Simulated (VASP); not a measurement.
# TePt (P6_3/mmc) in VASP: notebook

Runs on TePt. Level: PBEsol. Tasks: relaxation of cell and atoms.

Program: VASP 6.6.1. These are calculated values, not measurements. Logs are shortened: lines on timing, memory, paths and dates and some standing lists are left out, and cuts for length are marked.

## 1. The cell of the first run

The structure is hexagonal, space group P6_3/mmc (No. 194). Conventional cell: a = 4.183 Å, b = 4.183 Å, c = 5.493 Å, α = 90.00°, β = 90.00°, γ = 120.00°. Within 3.7 Å of Te (site symmetry -6m2) lie 6 Pt at 2.78 Å and 6 Te at 3.66 Å. Pt (site symmetry -3m) has 2 Pt at 2.75 Å and 6 Te at 2.78 Å within 3.6 Å.

## 2. Relaxation of cell and atoms, PBEsol, target pressure 4 GPa, at which the enthalpy is minimised

Input file INCAR:

```
PREC     = Accurate       # precision mode
ENCUT    = 600            # plane-wave cutoff, eV
EDIFF    = 1E-7           # SCF threshold, eV
ISMEAR   = 0              # smearing method
SIGMA    = 0.1            # smearing width, eV
LREAL    = False          # projectors in reciprocal space
LASPH    = True           # aspherical terms in the spheres
NELM     = 100            # most SCF steps
ALGO     = Normal         # electronic algorithm
ISIF     = 3              # what is computed and relaxed
LWAVE    = False          # write WAVECAR
LCHARG   = False          # write CHGCAR
GGA      = PS             # functional
IBRION   = 2              # ionic algorithm
NSW      = 70             # ionic steps
EDIFFG   = -0.008         # ionic threshold
PSTRESS  = 40.0
```

Input file KPOINTS:

```
Automatic mesh
0
Gamma
  12 12 8
```

Input file POSCAR:

```
TePt
1.0
    4.1833267722      0.0000000000      0.0000000000
   -2.0916633861      3.6228672570      0.0000000000
    0.0000000000      0.0000000000      5.4928234483
Te Pt
2 2
Direct
    0.3333333333      0.6666666667      0.2500000000
    0.6666666667      0.3333333333      0.7500000000
    0.0000000000      0.0000000000      0.0000000000
    0.0000000000      0.0000000000      0.5000000000
```

Potentials or basis: VASP PAW PBE potentials, release 64 (Te, Pt).

On the command line:

```bash
$ cat potpaw_PBE.64/Te/POTCAR potpaw_PBE.64/Pt/POTCAR > POTCAR
$ mpirun -np 1 vasp_std > vasp.out
```

OUTCAR:

```text
PREC = Accurate
   ENCUT = 600
   EDIFF = 1E-7
   ISMEAR = 0
   LREAL = False
   LASPH = True
   NELM = 100
   ISIF = 3
   GGA = PS
   IBRION = 2
   NSW = 70
   EDIFFG = -0.008
   PSTRESS = 40.0

 ion  position               nearest neighbor table
   1  0.333  0.667  0.250-   3 2.78   4 2.78   3 2.78   4 2.78   3 2.78   4 2.78   2 3.66   2 3.66
                             2 3.66   2 3.66   2 3.66   2 3.66
   2  0.667  0.333  0.750-   3 2.78   4 2.78   3 2.78   4 2.78   3 2.78   4 2.78   1 3.66   1 3.66
                             1 3.66   1 3.66   1 3.66   1 3.66
   3  0.000  0.000  0.000-   4 2.75   4 2.75   1 2.78   2 2.78   1 2.78   2 2.78   2 2.78   1 2.78

   4  0.000  0.000  0.500-   3 2.75   3 2.75   1 2.78   2 2.78   1 2.78   2 2.78   2 2.78   1 2.78

  LATTYP: Found a hexagonal cell.
 ALAT       =     4.1833267722
 C/A-ratio  =     1.3130275848

  Lattice vectors:

 A1 = (   4.1833267722,   0.0000000000,   0.0000000000)
 A2 = (  -2.0916633861,   3.6228672570,   0.0000000000)
 A3 = (   0.0000000000,   0.0000000000,   5.4928234483)

Analysis of symmetry for initial positions (statically):
=====================================================================
 Subroutine PRICEL returns:
 Original cell was already a primitive cell.

 Routine SETGRP: Setting up the symmetry group for a
 hexagonal supercell.

 Subroutine GETGRP returns: Found 24 space group operations
 (whereof 12 operations were pure point group operations)
 out of a pool of 24 trial point group operations.

The static configuration has the point symmetry D_3d.
 The point group associated with its full space group is D_6h.

Analysis of symmetry for dynamics (positions and initial velocities):
=====================================================================
 Subroutine PRICEL returns:
 Original cell was already a primitive cell.

 Routine SETGRP: Setting up the symmetry group for a
 hexagonal supercell.

 Subroutine GETGRP returns: Found 24 space group operations
 (whereof 12 operations were pure point group operations)
 out of a pool of 24 trial point group operations.

The dynamic configuration has the point symmetry D_3d.
 The point group associated with its full space group is D_6h.

 Subroutine INISYM returns: Found 24 space group operations
 (whereof 12 operations are pure point group operations),
 and found     1 'primitive' translations

----------------------------------------------------------------------------------------

                                     Primitive cell

  volume of cell :      83.2472

  direct lattice vectors                    reciprocal lattice vectors
     4.183326772  0.000000000  0.000000000     0.239044200  0.138012233  0.000000000
    -2.091663386  3.622867257  0.000000000     0.000000000  0.276024466  0.000000000
     0.000000000  0.000000000  5.492823448     0.000000000  0.000000000  0.182055733

  length of vectors
     4.183326772  4.183326772  5.492823448     0.276024466  0.276024466  0.182055733

  position of ions in fractional coordinates (direct lattice)
     0.333333333  0.666666667  0.250000000
     0.666666667  0.333333333  0.750000000
     0.000000000  0.000000000  0.000000000
     0.000000000  0.000000000  0.500000000

  ion indices of the primitive-cell ions
   primitive index   ion index
                 1           1
                 2           2
                 3           3
                 4           4

----------------------------------------------------------------------------------------

 KPOINTS: Automatic mesh

Automatic generation of k-mesh.
 Grid dimensions read from file:
 generate k-points for:   12   12    8

 Generating k-lattice:

  Cartesian coordinates                     Fractional coordinates (reciprocal lattice)
     0.019920350  0.011501019  0.000000000     0.083333333  0.000000000  0.000000000
     0.000000000  0.023002039  0.000000000     0.000000000  0.083333333  0.000000000
     0.000000000  0.000000000  0.022756967     0.000000000  0.000000000  0.125000000

  Length of vectors
[... 44 lines left out ...]

 VOLUME and BASIS-vectors are now :
 -----------------------------------------------------------------------------
  energy-cutoff  :      600.00
  volume of cell :       83.25
      direct lattice vectors                 reciprocal lattice vectors
     4.183326772  0.000000000  0.000000000     0.239044200  0.138012233  0.000000000
    -2.091663386  3.622867257  0.000000000     0.000000000  0.276024466  0.000000000
     0.000000000  0.000000000  5.492823448     0.000000000  0.000000000  0.182055733

 POSITION                                       TOTAL-FORCE (eV/Angst)
 -----------------------------------------------------------------------------------
     -0.00000      2.41524      1.37321        -0.000000     -0.000000      0.000000
      2.09166      1.20762      4.11962         0.000000      0.000000      0.000000
      0.00000      0.00000      0.00000        -0.000000      0.000000      0.000000
      0.00000      0.00000      2.74641        -0.000000      0.000000      0.000000
 -----------------------------------------------------------------------------------
    total drift:                               -0.000000      0.000000     -0.000000

  FREE ENERGIE OF THE ION-ELECTRON SYSTEM (eV)
  ---------------------------------------------------
  free  energy   TOTEN  =       -21.8162231673 eV

  energy  without entropy=      -21.8038913151  energy(sigma->0) =      -21.81005724

  enthalpy is  TOTEN    =       -19.7378704167 eV   P V=        2.0783527506

--------------------------------------- Ionic step        2  -------------------------------------------

 number of electron      32.0000001 magnetization

 Free energy of the ion-electron system (eV)
  ---------------------------------------------------
  ext. energy  EPLUGINS =         0.00000000
  ---------------------------------------------------
  free energy    TOTEN  =       -21.81656035 eV

  energy without entropy =      -21.80430975  energy(sigma->0) =      -21.81043505

 E-fermi :   9.9630     XC(G=0): -11.5122

 val. band max:        9.9525969341   @ k =   0.0833   0.0833   0.5000
 cond. band min:       9.9649024753   @ k =   0.0833  -0.0000   0.1250
 fundamental gap:      0.0123055412
 Fermi energy:         9.9629567432

 k-point     1 :       0.0000    0.0000    0.0000
  band No.  band energies     occupation
      1      -4.3794      2.00000
      2      -1.4627      2.00000
      3       2.4551      2.00000
      4       3.5770      2.00000
      5       3.5770      2.00000
      6       4.1811      2.00000
[... 541 lines left out ...]
     19      12.6194      0.00000
     20      13.4841      0.00000

 [... further k-points ...]

------------------------ aborting loop because EDIFF is reached ----------------------------------------

  FORCE on cell =-STRESS in cart. coord.  units (eV):
  Direction    XX          YY          ZZ          XY          YZ          ZX
  --------------------------------------------------------------------------------------
  -------------------------------------------------------------------------------------
  Total        2.0555863      2.0555863      2.0919905      0.0000000      0.0000000      0.0000000
  in kB       39.5572653     39.5572653     40.2578201      0.0000000      0.0000000      0.0000000
  external PRESSURE =      -0.2092164 kB  Pullay stress =      40.0000000 kB

 VOLUME and BASIS-vectors are now :
 -----------------------------------------------------------------------------
  energy-cutoff  :      600.00
  volume of cell :       83.26
      direct lattice vectors                 reciprocal lattice vectors
     4.181148293 -0.000000000  0.000000000     0.239168747  0.138084141  0.000000000
    -2.090574146  3.620980638  0.000000000     0.000000000  0.276168281  0.000000000
    -0.000000000 -0.000000000  5.499184232    -0.000000000 -0.000000000  0.181845153

 POSITION                                       TOTAL-FORCE (eV/Angst)
 -----------------------------------------------------------------------------------
     -0.00000      2.41399      1.37480         0.000000     -0.000000      0.000000
      2.09057      1.20699      4.12439        -0.000000      0.000000      0.000000
      4.18115     -0.00000      0.00000        -0.000000     -0.000000      0.000000
      4.18115     -0.00000      2.74959         0.000000     -0.000000      0.000000
 -----------------------------------------------------------------------------------
    total drift:                               -0.000000      0.000000     -0.000000

  FREE ENERGIE OF THE ION-ELECTRON SYSTEM (eV)
  ---------------------------------------------------
  free  energy   TOTEN  =       -21.8165603548 eV

  energy  without entropy=      -21.8043097532  energy(sigma->0) =      -21.81043505

  enthalpy is  TOTEN    =       -19.7379673948 eV   P V=        2.0785929600

 reached required accuracy - stopping structural energy minimisation
```

Run time: 3.1 min. Hardware: 1 thread of Intel Xeon Platinum 8488C (Sapphire Rapids), shared host; peak memory 0.37 GiB.

What came out:

```yaml
Free_energy: -21.8166 eV
Relaxed_volume: 20.81 Å³/atom
Relaxed_cell: a = 4.181 Å, b = 4.181 Å, c = 5.499 Å, α = 90.00°, β = 90.00°, γ = 120.00°
Space_group_after_relaxing_to_0.1_Å: P6_3/mmc (No. 194)
Energy_change_on_relaxing_the_run_minimises_the_enthalpy: -0.1 meV/atom
Ionic_steps: 2
Pressure_after_relaxing: 4.0 GPa
Band_gap_on_the_k_mesh: zero (bands 16 and 17 overlap by 1.43 eV)
```

The path:
```
step  energy change (eV)  largest force (eV/Å)  pressure (GPa)  volume (Å³)
   1              0.0000                0.0000            4.01        83.25
   2             -0.0003                0.0000            3.98        83.26
```

Final structure:
```
CELL_PARAMETERS angstrom
4.18115 0.00000 0.00000
-2.09057 3.62098 0.00000
0.00000 0.00000 5.49918
ATOMIC_POSITIONS crystal
Te 0.33333 0.66667 0.25000
Te 0.66667 0.33333 0.75000
Pt 0.00000 0.00000 0.00000
Pt 0.00000 0.00000 0.50000
```

Levels at points of the mesh, in eV from the Fermi level:
| k point | band 14 | band 15 | band 16 | band 17 | band 18 | band 19 |
| --- | --- | --- | --- | --- | --- | --- |
| (0.00, 0.00, 0.00) | -1.70 | 0.24 | 0.65 | 1.57 | 1.79 | 2.30 |
| (0.50, 0.00, 0.00) | -2.17 | -1.98 | -1.58 | 1.44 | 2.64 | 3.41 |
| (0.00, 0.00, 0.50) | -2.62 | 1.02 | 1.02 | 1.02 | 1.02 | 4.12 |
| (0.50, 0.00, 0.50) | -3.08 | -0.48 | -0.48 | 0.48 | 0.48 | 2.62 |

Caveat: the cell is relaxed towards a set pressure, so the run minimises the enthalpy, not the energy; the PAW data sets were made with another functional, which shifts forces and pressure a little; spin-orbit coupling is left out, which moves the levels of the heavy elements.

## 3. Relaxation of cell and atoms, PBEsol, target pressure 1 GPa, at which the enthalpy is minimised

This run uses another cell than the first one, of 21.19 Å³/atom.

Input file INCAR:

```
SYSTEM = TePt
PREC = Accurate
ENCUT = 600
EDIFF = 1E-7
ISMEAR = 0
SIGMA = 0.1
LREAL = .False.
LASPH = .True.
NELM = 60
ALGO = Normal
ISIF = 3
LWAVE = .False.
LCHARG = .False.
GGA = PS
IBRION = 2
NSW = 70
EDIFFG = -0.008
PSTRESS = 10.0
```

Input file KPOINTS:

```
regular mesh
0
Gamma
  12 12 8
  0 0 0
```

Input file POSCAR:

```
TePt
1.0
    4.2093827458      0.0000000000      0.0000000000
   -2.1046913729      3.6454323921      0.0000000000
    0.0000000000      0.0000000000      5.5235874647
Te Pt
2 2
Direct
    0.3333333333      0.6666666667      0.2500000000
    0.6666666667      0.3333333333      0.7500000000
    0.0000000000      0.0000000000      0.0000000000
    0.0000000000      0.0000000000      0.5000000000
```

Potentials or basis: VASP PAW PBE potentials, release 64 (Te, Pt).

On the command line:

```bash
$ cat potpaw_PBE.64/Te/POTCAR potpaw_PBE.64/Pt/POTCAR > POTCAR
$ mpirun -np 1 vasp_std > vasp.out
```

Run time: 5.3 min. Hardware: 1 thread of Intel Xeon Platinum 8488C (Sapphire Rapids), shared host; peak memory 0.37 GiB.

It converged, with:

```
Free energy                                                : -21.8422 eV
Relaxed volume                                             : 21.23 Å³/atom
Relaxed cell                                               : a = 4.212 Å, b = 4.212 Å, c = 5.528 Å, α = 90.00°, β = 90.00°, γ = 120.00°
Space group after relaxing (to 0.1 Å)                      : P6_3/mmc (No. 194)
Energy change on relaxing (the run minimises the enthalpy) : -0.3 meV/atom
Ionic steps                                                : 3
Pressure after relaxing                                    : 1.0 GPa
Band gap on the k mesh                                     : zero (bands 16 and 17 overlap by 1.41 eV)
```

Step by step:
| step | energy change (eV) | largest force (eV/Å) | pressure (GPa) | volume (Å³) |
| --- | --- | --- | --- | --- |
| 1 | 0.0000 | 0.0000 | 1.27 | 84.76 |
| 2 | -0.0025 | 0.0000 | 0.54 | 85.20 |
| 3 | -0.0012 | 0.0000 | 0.99 | 84.93 |

Final structure:
```
Te Pt
1.0
     4.21174    0.00000    0.00000
    -2.10587    3.64748    0.00000
     0.00000    0.00000    5.52820
Te Pt
2 2
Direct
  0.33333 0.66667 0.25000
  0.66667 0.33333 0.75000
  0.00000 0.00000 0.00000
  0.00000 0.00000 0.50000
```

Levels at points of the mesh, in eV from the Fermi level:
```
           k point  band 14  band 15  band 16  band 17  band 18  band 19
(0.00, 0.00, 0.00)    -1.66     0.24     0.65     1.62     1.65     2.23
(0.50, 0.00, 0.00)    -2.08    -1.90    -1.59     1.41     2.57     3.43
(0.00, 0.00, 0.50)    -2.59     1.00     1.00     1.00     1.00     4.02
(0.50, 0.00, 0.50)    -2.98    -0.45    -0.45     0.44     0.44     2.60
```

Caveat: the cell is relaxed towards a set pressure, so the run minimises the enthalpy, not the energy; the PAW data sets were made with another functional, which shifts forces and pressure a little; spin-orbit coupling is left out, which moves the levels of the heavy elements.

## 4. Relaxation of cell and atoms, PBEsol, target pressure -1 GPa, at which the enthalpy is minimised

This run uses another cell than the first one, of 21.61 Å³/atom.

Input file INCAR:

```
SYSTEM = TePt
PREC     = Accurate       ! precision mode
ENCUT    = 600            ! plane-wave cutoff, eV
EDIFF    = 1E-7           ! SCF threshold, eV
ISMEAR   = 0              ! smearing method
SIGMA    = 0.1            ! smearing width, eV
LREAL    = .False.        ! projectors in reciprocal space
LASPH    = .True.         ! aspherical terms in the spheres
NELM     = 80             ! most SCF steps
ALGO     = Normal         ! electronic algorithm
ISIF     = 3              ! what is computed and relaxed
LWAVE    = .False.        ! write WAVECAR
LCHARG   = .False.        ! write CHGCAR
GGA      = PS             ! functional
IBRION   = 2              ! ionic algorithm
NSW      = 70             ! ionic steps
EDIFFG   = -0.008         ! ionic threshold
PSTRESS  = -10.0
```

KPOINTS is that of step 3.

Input file POSCAR:

```
TePt
1.0
    4.2369851564      0.0000000000      0.0000000000
   -2.1184925782      3.6693367809      0.0000000000
    0.0000000000      0.0000000000      5.5598075803
Te Pt
2 2
Direct
    0.3333333333      0.6666666667      0.2500000000
    0.6666666667      0.3333333333      0.7500000000
    0.0000000000      0.0000000000      0.0000000000
    0.0000000000      0.0000000000      0.5000000000
```

On the command line:

```bash
$ cat potpaw_PBE.64/Te/POTCAR potpaw_PBE.64/Pt/POTCAR > POTCAR
$ mpirun -np 1 vasp_std > vasp.out
```

Wall time 6.3 min (1 thread of Intel Xeon Platinum 8488C (Sapphire Rapids), shared host); peak memory 0.37 GiB.

The run converged. Its results:

```
Free energy                                                : -21.8423 eV
Relaxed volume                                             : 21.54 Å³/atom
Relaxed cell                                               : a = 4.233 Å, b = 4.233 Å, c = 5.553 Å, α = 90.00°, β = 90.00°, γ = 120.00°
Space group after relaxing (to 0.1 Å)                      : P6_3/mmc (No. 194)
Energy change on relaxing (the run minimises the enthalpy) : -0.5 meV/atom
Ionic steps                                                : 3
Pressure after relaxing                                    : -1.0 GPa
Band gap on the k mesh                                     : zero (bands 16 and 17 overlap by 1.40 eV)
```

Step by step:
| step | energy change (eV) | largest force (eV/Å) | pressure (GPa) | volume (Å³) |
| --- | --- | --- | --- | --- |
| 1 | 0.0000 | 0.0000 | -1.42 | 86.44 |
| 2 | -0.0039 | 0.0000 | -0.32 | 85.73 |
| 3 | -0.0021 | 0.0000 | -0.99 | 86.16 |

Final structure:
```xyz
4
Lattice="4.2328 0.0000 0.0000 -2.1164 3.6657 0.0000 0.0000 0.0000 5.5529" Properties=species:S:1:pos:R:3 pbc="T T T"
Te    0.0000    2.4438    1.3882
Te    2.1164    1.2219    4.1646
Pt   -2.1164    3.6657    0.0000
Pt   -2.1164    3.6657    2.7764
```

Levels at points of the mesh, in eV from the Fermi level:
```csv
k point,band 12,band 13,band 14,band 15,band 16,band 17,band 18,band 19,band 20
"(0.00, 0.00, 0.00)",-1.87,-1.63,-1.63,0.24,0.63,1.54,1.66,2.19,2.19
"(0.50, 0.00, 0.00)",-2.84,-2.54,-2.03,-1.86,-1.59,1.39,2.52,3.44,3.61
"(0.00, 0.00, 0.50)",-3.33,-2.56,-2.56,0.98,0.98,0.98,0.98,3.95,3.95
"(0.50, 0.00, 0.50)",-2.92,-2.91,-2.91,-0.43,-0.43,0.42,0.42,2.58,2.58
```

Caveat: the cell is relaxed towards a set pressure, so the run minimises the enthalpy, not the energy; the PAW data sets were made with another functional, which shifts forces and pressure a little; spin-orbit coupling is left out, which moves the levels of the heavy elements.

## 5. Summary

```csv
cell,gap on the mesh (eV),pressure (GPa)
"relaxed to 4 GPa from a = 4.183, b = 4.183, c = 5.493 Å, angles 90.0, 90.0, 120.0°, 4 atoms",none,4.0
"relaxed to 1 GPa from a = 4.209, b = 4.209, c = 5.524 Å, angles 90.0, 90.0, 120.0°, 4 atoms",none,1.0
"relaxed to -1 GPa from a = 4.237, b = 4.237, c = 5.560 Å, angles 90.0, 90.0, 120.0°, 4 atoms",none,-1.0
```

Alike in all rows: task relaxation of cell and atoms; level PBEsol; potentials or basis VASP PAW PBE potentials, release 64 (Te, Pt); no spin polarisation; k mesh 12 × 12 × 8; cutoff (eV) 600; smearing gaussian 0.1 eV.

Caveats: the cell is relaxed towards a set pressure, so the run minimises the enthalpy, not the energy; the PAW data sets were made with another functional, which shifts forces and pressure a little; spin-orbit coupling is left out, which moves the levels of the heavy elements.

Total energies depend on the potentials used, so only differences within one code and one set of settings carry meaning.

The gap in the log of VASP goes by the Fermi energy; the results here count the filled bands.